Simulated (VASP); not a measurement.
## SnO: single point with PBE+D3(BJ)

SnO, a slab with vacuum:

```
Sn O
1.0
     3.93973    0.00000    0.00000
     0.00000    3.37629    0.00000
     0.00000    0.00000   22.82681
Sn O
4 4
Direct
  0.12895 0.25000 0.31382
  0.62895 0.75000 0.19714
  0.62895 0.91667 0.62325
  0.12895 0.41667 0.50657
  0.43105 0.75000 0.28463
  0.93105 0.25000 0.22632
  0.32684 0.41667 0.59406
  0.82684 0.91667 0.53576
```

This cell differs from its parent crystal: layers slid over each other.

```yaml
Program: VASP 6.6.1
Task: single point
Functional: PBE
Dispersion: D3(BJ)
Potentials_or_basis: VASP PAW PBE potentials, release 64 (Sn_d, O)
Cutoff: 520 eV
k_mesh: 7 × 8 × 1
Occupations: gaussian, width 0.05 eV
Spin: no spin polarisation
Dipole_correction: yes
Further_INCAR_settings: ALGO = Normal; EDIFF = 1e-06; NBANDS = 50; NELMDL = -8
```

The largest force is 0.132 eV/Å and the band gap on the k mesh is 2.26 eV (least direct gap 2.42 eV). The dispersion energy per atom is -0.162 eV.

Forces in eV/Å, atoms in the order of the input:
```
Sn  -0.040 -0.007  0.125
Sn  -0.026 -0.001 -0.076
Sn   0.026  0.001  0.076
Sn   0.040  0.007 -0.125
O    0.031 -0.006  0.025
O    0.023  0.002 -0.018
O   -0.023 -0.002  0.018
O   -0.031  0.006 -0.025
```

Levels at points of the mesh, in eV from the valence-band top:
```tsv
k point	band 36	band 37	band 38	band 39	band 40	band 41	band 42	band 43	band 44	band 45
(0.00, 0.00, 0.00)	-2.14	-1.50	-1.46	-0.55	-0.16	3.21	3.52	3.54	4.32	4.82
(0.00, 0.50, 0.00)	-2.10	-0.72	-0.41	-0.41	-0.14	2.28	2.51	2.53	2.74	5.93
```

It took 14 min on 1 thread of Intel Xeon 8259CL, with other jobs on the host, peak memory 0.61 GiB.

Caveat: the cell differs from its parent crystal (layers slid over each other); spin-orbit coupling is left out, which moves the levels of the heavy elements.
